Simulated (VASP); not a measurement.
Here is a VASP 6.6.1 calculation.

File INCAR:

```
SYSTEM = BeCd4Te
ALGO = Normal
EDIFF = 1E-6
ENCUT = 600
GGA = PE
GGA_COMPAT = .FALSE.
ISIF = 2
ISMEAR = 0
LASPH = .TRUE.
LCHARG = .FALSE.
LREAL = .FALSE.
LWAVE = .FALSE.
NBANDS = 37
NELM = 120
PREC = Accurate
SIGMA = 0.2
```

KPOINTS

```
k-points
0
G
  4 4 4
  0 0 0
```

Contents of POSCAR:

```
BeCd4Te
1.0
    0.0000000000      4.1548870898      4.1548870898
    4.1548870898      0.0000000000      4.1548870898
    4.1548870898      4.1548870898      0.0000000000
Be Cd Te
1 4 1
Direct
    0.0000000000      0.0000000000      0.0000000000
    0.8786979501      0.3737673500      0.3737673500
    0.3737673500      0.3737673500      0.3737673500
    0.3737673500      0.8786979501      0.3737673500
    0.3737673500      0.3737673500      0.8786979501
    0.7500000000      0.7500000000      0.7500000000
```

Potentials or basis: VASP PAW PBE potentials, release 64 (Be, Cd, Te).

Launch:

```bash
$ cat potpaw_PBE.64/Be/POTCAR potpaw_PBE.64/Cd/POTCAR potpaw_PBE.64/Te/POTCAR > POTCAR
$ mpirun -np 1 vasp_std > vasp.out
```

(1) Estimate the largest force.

(2) Predict the pressure.

(3) Predict the band gap on the k mesh.

Answers

(1) 0.068 eV/Å.

(2) -0.2 GPa.

(3) zero (bands 28 and 29 overlap by 1.62 eV).

Caveat: spin-orbit coupling is left out, which moves the levels of the heavy elements.

Timing: the PBE single point behind this (6 atoms in its input) took 38 s of wall time on one MPI rank of Intel Xeon 8481C. The host was shared, so the time is rough.
